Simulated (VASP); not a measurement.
# Hg in VASP: single point with PBEsol

Aim: the single point of Hg with PBEsol.

Program: VASP 6.6.1. These are calculated values, not measurements. Logs are shortened: lines on timing, memory, paths and dates and some standing lists are left out, and cuts for length are marked.

## (1) The cell of the first run

The cell holds a single atom in a box, 1 atom: a = 14.000 Å, b = 14.400 Å, c = 14.800 Å, α = 90.00°, β = 90.00°, γ = 90.00°.

## (2) Single point, PBEsol, collinear spin, zero start

Input file INCAR:

```
SYSTEM = Hg
PREC = Accurate
ENCUT = 400
EDIFF = 1E-6
ISMEAR = -1
SIGMA = 0.01
LREAL = .FALSE.
LASPH = .TRUE.
NELM = 200
ALGO = Normal
ISIF = 2
LWAVE = .FALSE.
LCHARG = .TRUE.
ISPIN = 2
MAGMOM = 0.01
LORBIT = 11
GGA = PS
LELF = .TRUE.
LVHAR = .TRUE.
NBANDS = 16
ISYM = 0
GGA_COMPAT = .FALSE.
```

Input file KPOINTS:

```
regular mesh
0
G
  1 1 1
  0 0 0
```

Input file POSCAR:

```
Hg
1.0
   14.0000000000      0.0000000000      0.0000000000
    0.0000000000     14.4000000000      0.0000000000
    0.0000000000      0.0000000000     14.8000000000
Hg
1
Direct
    0.5000000000      0.5000000000      0.5000000000
```

Potentials or basis: VASP PAW PBE potentials, release 64 (Hg).

The run is started by

```
> cat potpaw_PBE.64/Hg/POTCAR > POTCAR
> mpirun -np 1 vasp_gam > vasp.out
```

OUTCAR:

```text
SYSTEM = Hg
   PREC = Accurate
   ENCUT = 400
   EDIFF = 1E-6
   ISMEAR = -1
   LREAL = .FALSE.
   LASPH = .TRUE.
   NELM = 200
   ISIF = 2
   ISPIN = 2
   LORBIT = 11
   GGA = PS
   ISYM = 0

 ion  position               nearest neighbor table
   1  0.500  0.500  0.500-

IMPORTANT INFORMATION: All symmetrisations will be switched off!
NOSYMM: (Re-)initialisation of all symmetry stuff for point group C_1.

----------------------------------------------------------------------------------------

                                     Primitive cell

  volume of cell :    2983.6800

  direct lattice vectors                    reciprocal lattice vectors
    14.000000000  0.000000000  0.000000000     0.071428571  0.000000000  0.000000000
     0.000000000 14.400000000  0.000000000     0.000000000  0.069444444  0.000000000
     0.000000000  0.000000000 14.800000000     0.000000000  0.000000000  0.067567568

  length of vectors
    14.000000000 14.400000000 14.800000000     0.071428571  0.069444444  0.067567568

  position of ions in fractional coordinates (direct lattice)
     0.500000000  0.500000000  0.500000000

  ion indices of the primitive-cell ions
   primitive index   ion index
                 1           1

----------------------------------------------------------------------------------------

 KPOINTS: regular mesh

Automatic generation of k-mesh.
 Grid dimensions read from file:
 generate k-points for:    1    1    1

 Generating k-lattice:

  Cartesian coordinates                     Fractional coordinates (reciprocal lattice)
     0.071428571  0.000000000  0.000000000     1.000000000  0.000000000  0.000000000
     0.000000000  0.069444444  0.000000000     0.000000000  1.000000000  0.000000000
     0.000000000  0.000000000  0.067567568     0.000000000  0.000000000  1.000000000

  Length of vectors
     0.071428571  0.069444444  0.067567568

  Shift w.r.t. Gamma in fractional coordinates (k-lattice)
     0.000000000  0.000000000  0.000000000

 Subroutine IBZKPT returns following result:
 ===========================================

 Found      1 irreducible k-points:

 Following reciprocal coordinates:
            Coordinates               Weight
  0.000000  0.000000  0.000000      1.000000
   k-points           NKPTS =      1   k-points in BZ     NKDIM =      1   number of bands    NBANDS=     16
   number of dos      NEDOS =    301   number of ions     NIONS =      1
   total plane-waves  NPLWV = 903168
   dimension x,y,z NGX =    96 NGY =   96 NGZ =   98
   dimension x,y,z NGXF=   192 NGYF=  192 NGZF=  196
   ions per type =               1
   NGX,Y,Z   is equivalent  to a cutoff of  11.40, 11.08, 11.01 a.u.
   NGXF,Y,Z  is equivalent  to a cutoff of  22.80, 22.17, 22.02 a.u.
 SYSTEM =  Hg
   PREC   = accura    normal or accurate (medium, high low for compatibility)
   ISTART =      0    job   : 0-new  1-cont  2-samecut
   ICHARG =      2    charge: 1-file 2-atom 10-const
   ISPIN  =      2    spin polarized calculation?
   LNONCOLLINEAR =      F non collinear calculations
   LSORBIT =      F    spin-orbit coupling
   LASPH  =      T    aspherical Exc in radial PAW
   ENCUT  =  400.0 eV  29.40 Ry    5.42 a.u.  22.83 23.48 24.14*2*pi/ulx,y,z
   NELM   =    200;   NELMIN=  2; NELMDL= -5     # of ELM steps
   EDIFF  = 0.1E-05   stopping-criterion for ELM
   LREAL  =      F    real-space projection
   EDIFFG = 0.1E-04   stopping-criterion for IOM
   NSW    =      0    number of steps for IOM
   IBRION =     -1    ionic relax: 0-MD 1-quasi-New 2-CG
   NFREE  =      0    steps in history (QN), initial steepest desc. (CG)
   ISIF   =      2    stress and relaxation
   ISYM   =      0    0-nonsym 1-usesym 2-fastsym
   POTIM  = 0.5000    time-step for ionic-motion
   TEBEG  =    0.0;   TEEND  =   0.0 temperature during run
   PSTRESS=    0.0 pullay stress
   NELECT =      12.0000    total number of electrons
   NUPDOWN=      -1.0000    fix difference up-down
   EMIN   =  10.00;   EMAX   =-10.00  energy-range for DOS
   EFERMI =   0.00;   METHOD = LEGACY
   ISMEAR =    -1;   SIGMA  =   0.01  broadening in eV -4-tet -1-fermi 0-gaus
   EFERMI_NEDOS =   21; number of points for ismear=-14 and -15
   IALGO  =     38    algorithm
   IMIX   =      4    mixing-type and parameters
     AMIX     =   0.40;   BMIX     =  1.00
     AMIX_MAG =   1.60;   BMIX_MAG =  1.00
  volume/ion in A,a.u.               =    2983.68     20134.87
  Fermi-wavevector in a.u.,A,eV,Ry     =   0.260346  0.491983  0.922205  0.067780
  Thomas-Fermi vector in A             =   1.088001
   LORBIT       =     11    0 simple, 1 ext, 2 COOP (PROOUT), +10 PAW based schemes
   GGA     = PS    functional components
   LHFCALC =     F    Hartree Fock is set to
   AEXX    =    0.0000 exact exchange contribution
   IVDW    =     0    specifies the selected vdW correction
   LEPSILON=     F    determine dielectric tensor
   LRPA    =     F    only Hartree local field effects (RPA)
 spin polarized calculation
  energy-cutoff  :      400.00
  volume of cell :     2983.68
 maximum number of plane-waves:     27122
 NGX is ok and might be reduce to    90

 number of electron      12.0000005 magnetization      -0.0000163

 number of electron      12.0000005 magnetization       0.0000059

 Free energy of the ion-electron system (eV)
  ---------------------------------------------------
  ext. energy  EPLUGINS =         0.00000000
  ---------------------------------------------------
  free energy    TOTEN  =        -0.01590980 eV

  energy without entropy =       -0.01590980  energy(sigma->0) =       -0.01590980

 E-fermi :  -6.5590     XC(G=0):  -0.2987

 val. band max:       -6.8134111661   @ k =   0.0000   0.0000   0.0000
 cond. band min:      -0.9350872977   @ k =   0.0000   0.0000   0.0000
 fundamental gap:      5.8783238684
 Fermi energy:        -6.5590359696

 spin component 1

 k-point     1 :       0.0000    0.0000    0.0000
  band No.  band energies     occupation
      1      -9.8208      1.00000
      2      -9.8208      1.00000
      3      -9.8208      1.00000
      4      -9.8208      1.00000
      5      -9.8207      1.00000
      6      -6.8134      1.00000
      7      -0.9351      0.00000
      8      -0.9342      0.00000
      9      -0.9330      0.00000
     10      -0.0713      0.00000
     11       0.6335      0.00000
     12       0.6698      0.00000
     13       0.7104      0.00000
     14       0.7672      0.00000
     15       0.8057      0.00000
     16       0.8469      0.00000
 Fermi energy:        -6.5590359696

 spin component 2

 k-point     1 :       0.0000    0.0000    0.0000
  band No.  band energies     occupation
      1      -9.8208      1.00000
      2      -9.8208      1.00000
      3      -9.8208      1.00000
      4      -9.8208      1.00000
      5      -9.8208      1.00000
      6      -6.8134      1.00000
      7      -0.9349      0.00000
      8      -0.9339      0.00000
      9      -0.9328      0.00000
     10      -0.0663      0.00000
     11       0.6336      0.00000
     12       0.6738      0.00000
     13       0.7152      0.00000
     14       0.7740      0.00000
     15       0.8099      0.00000
     16       0.8491      0.00000

------------------------ aborting loop because EDIFF is reached ----------------------------------------

  FORCE on cell =-STRESS in cart. coord.  units (eV):
  Direction    XX          YY          ZZ          XY          YZ          ZX
  --------------------------------------------------------------------------------------
  -------------------------------------------------------------------------------------
  Total       -0.0141547     -0.0143848     -0.0151117      0.0000001      0.0000000      0.0000001
  in kB       -0.0076008     -0.0077244     -0.0081147      0.0000001      0.0000000      0.0000000
  external PRESSURE =      -0.0078133 kB  Pullay stress =       0.0000000 kB

 VOLUME and BASIS-vectors are now :
 -----------------------------------------------------------------------------
  energy-cutoff  :      400.00
  volume of cell :     2983.68
      direct lattice vectors                 reciprocal lattice vectors
    14.000000000  0.000000000  0.000000000     0.071428571  0.000000000  0.000000000
     0.000000000 14.400000000  0.000000000     0.000000000  0.069444444  0.000000000
     0.000000000  0.000000000 14.800000000     0.000000000  0.000000000  0.067567568

 POSITION                                       TOTAL-FORCE (eV/Angst)
 -----------------------------------------------------------------------------------
      7.00000      7.20000      7.40000         0.000000      0.000000      0.000000
 -----------------------------------------------------------------------------------
    total drift:                                0.000000      0.000000      0.000000

  FREE ENERGIE OF THE ION-ELECTRON SYSTEM (eV)
  ---------------------------------------------------
  free  energy   TOTEN  =        -0.0159098041 eV

  energy  without entropy=       -0.0159098041  energy(sigma->0) =       -0.01590980

 total charge

# of ion       s       p       d       tot
------------------------------------------
    1        1.068   0.000   9.372  10.441

 magnetization (x)

# of ion       s       p       d       tot
------------------------------------------
    1       -0.000   0.000   0.000  -0.000
```

It took 5.7 min on 1 thread of Intel Xeon (Emerald Rapids), shared host; peak memory 1.9 GiB.

What came out:

```yaml
Free_energy: -0.0159 eV
Pressure: 0.0 GPa
Band_gap_on_the_k_mesh: 5.88 eV
Net_moment: 0.00 μB per cell
Valence_electrons_inside_the_program's_atomic_spheres: Hg 10.44
```

Caveat: the PAW data sets were made with another functional, which shifts forces and pressure a little; spin-orbit coupling is left out, which moves the levels of the heavy elements.
